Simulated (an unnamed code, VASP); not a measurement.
# Two plane-wave programs on Cu

Contents of INCAR:

```
SYSTEM = Cu
PREC = Accurate ; ENCUT = 520
EDIFF = 1E-6 ; ISMEAR = 0
SIGMA = 0.1 ; LREAL = .False.
LASPH = .True. ; NELM = 120
ALGO = Normal ; ISIF = 2
LWAVE = .False. ; LCHARG = .False.
LDIPOL = .True. ; IDIPOL = 3
DIPOL = 0.5 0.5 0.466 ; GGA = PE
NBANDS = 78 ; GGA_COMPAT = .False.
NELMDL = -8
```

The input KPOINTS:

```
regular mesh
0
Gamma
  5 7 1
  0 0 0
```

File POSCAR:

```
Cu
1.0
    5.1123820200      0.0000000000      0.0000000000
    0.0000000000      3.6150000000      0.0000000000
    0.0000000000      0.0000000000     28.3704773096
Cu
12
Direct
    0.2500000000      0.5000000000      0.3524790891
    0.7500000000      0.5000000000      0.3524790891
    0.0000000000      0.0000000000      0.3975292798
    0.5000000000      0.0000000000      0.3975292798
    0.2500000000      0.5000000000      0.4425794705
    0.7500000000      0.5000000000      0.4425794705
    0.0000000000      0.0000000000      0.4850023941
    0.5000000000      0.0000000000      0.4901102315
    0.2574882215      0.5000000000      0.5358460602
    0.7425117785      0.5000000000      0.5358460602
    0.0000000000      0.0000000000      0.5687845606
    0.5000000000      0.0000000000      0.5852421341
```

Input for the unnamed code:

```yaml
crystal:
  lattice:
    - [5.11238202, 0.0, 0.0]
    - [0.0, 3.615, 0.0]
    - [0.0, 0.0, 28.3704773096]
  atoms:
    - { symbol: Cu, position: [0.25, 0.5, 0.3524790891] }
    - { symbol: Cu, position: [0.75, 0.5, 0.3524790891] }
    - { symbol: Cu, position: [0.0, 0.0, 0.3975292798] }
    - { symbol: Cu, position: [0.5, 0.0, 0.3975292798] }
    - { symbol: Cu, position: [0.25, 0.5, 0.4425794705] }
    - { symbol: Cu, position: [0.75, 0.5, 0.4425794705] }
    - { symbol: Cu, position: [0.0, 0.0, 0.4850023941] }
    - { symbol: Cu, position: [0.5, 0.0, 0.4901102315] }
    - { symbol: Cu, position: [0.2574882215, 0.5, 0.5358460602] }
    - { symbol: Cu, position: [0.7425117785, 0.5, 0.5358460602] }
    - { symbol: Cu, position: [0.0, 0.0, 0.5687845606] }
    - { symbol: Cu, position: [0.5, 0.0, 0.5852421341] }
basis:
  ecutwfc: 420.0
  fft_grid_basis: typed
kpoints:
  mp_grid: { grid: [5, 7, 1] }
hamiltonian:
  xc: pbe
  pseudopotentials: { kind: paw }
scf:
  occupations: { method: gaussian, width: 0.1 }
output:
  forces: true
  eigenvalues: true
  write_density: true
  volumetric_format: npy
efield:
  axis: 3
  dipole_correction: true
  ramp_width: 0.04
```

Alike in both runs: task single point; functional PBE; k mesh 5 × 7 × 1; occupations gaussian, width 0.1 eV; no spin polarisation.

|  | VASP | unnamed code |
| --- | --- | --- |
| version | VASP 6.6.1 | unnamed code |
| potentials or method | VASP PAW PBE potentials, release 64 (Cu) | scalar-relativistic, plane waves, PAW |
| plane-wave cutoff (eV) | 520 | 420 |
| valence electrons in the cell | 132 | 228 |

```tsv
	VASP	unnamed code	unnamed code less VASP
gap on the k mesh at the Fermi level (eV)	none	none	-
rms of the force components (eV/Å)	0.244	0.247	+0.0032
```

Atom by atom the forces differ by 0.011 eV/Å (rms over components). A gap of «none» marks a metal or a gap that the smearing closes. VASP's potentials hold 132 valence electrons a cell and the unnamed code's 228, so a difference there can come from the potentials and not from the codes.

How long it took:

|  | unnamed code | VASP |
| --- | --- | --- |
| wall time | 28 s | not given |
| run on | 4 threads | 1 core |
| processor | Arm Neoverse V2 | virtual AMD Turin |
| launch command | `dft run input.yaml --threads 4 --pin off --max-ram 8847MiB --backend cpu --events-out ev --progress --plain --runs-dir out` | `mpirun -np 1 vasp_std > vasp.out` |

Each time is that of a single run on a shared host, so it is rough. A time includes anything else that the run computed. The unnamed code was a development build. These times show the scale of the cost.
